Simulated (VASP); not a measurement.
Runs of VASP 6.6.1 on Rh. The structure is that of space group Pm-3m (No. 221), or close to it. The cells are those of the table. This isn't the form of Rh at room conditions, which is fcc.

| task | level | spin | cell | cutoff (eV) | gap on the mesh (eV) | pressure (GPa) |
| --- | --- | --- | --- | --- | --- | --- |
| single point | r2SCAN | off | a = 2.536 Å, 1 atom | 550 | none | -4.5 |
| electric field gradients | PBE | non-collinear, zero start, SOC | a = 2.536 Å, 1 atom | 400 | - | -0.8 |
| single point | r2SCAN | off | a = 2.502 Å, 1 atom | 550 | none | 3.7 |
| electric field gradients | PBEsol | off | a = 2.536 Å, 1 atom | 400 | none | (a) |
| single point | PBE | off | a = 2.536 Å, 1 atom | 500 | none | (b) |

Alike in all rows: potentials or basis VASP PAW PBE potentials, release 64 (Rh_pv); k mesh 14 × 14 × 14; smearing fermi-dirac 0.08 eV.

Task: Estimate the missing entries.

Result: (a) -9.3; (b) 0.1.

Caveats: the PAW data sets were made with another functional, which shifts forces and pressure a little (at least some runs); the cell stands under tension (at least some runs); the cell stands under pressure (at least some runs).

A k mesh can miss the band edges, and rows without SOC leave out spin-orbit coupling on Rh.

A gap of «none» marks levels without a gap at the run's occupations.

Time and hardware: 5 timed runs behind this needed 15 s to 1.8 min of wall time each (median 75 s), on one MPI rank of Intel Xeon 8481C. Of these: PBE single point, 24 s; r2SCAN single point (2 runs), 75 to 82 s each. Launch command of the longest: `mpirun -np 1 vasp_ncl > vasp.out`. The times give a sense of scale, and aren't a controlled comparison. The hosts were shared with other jobs.
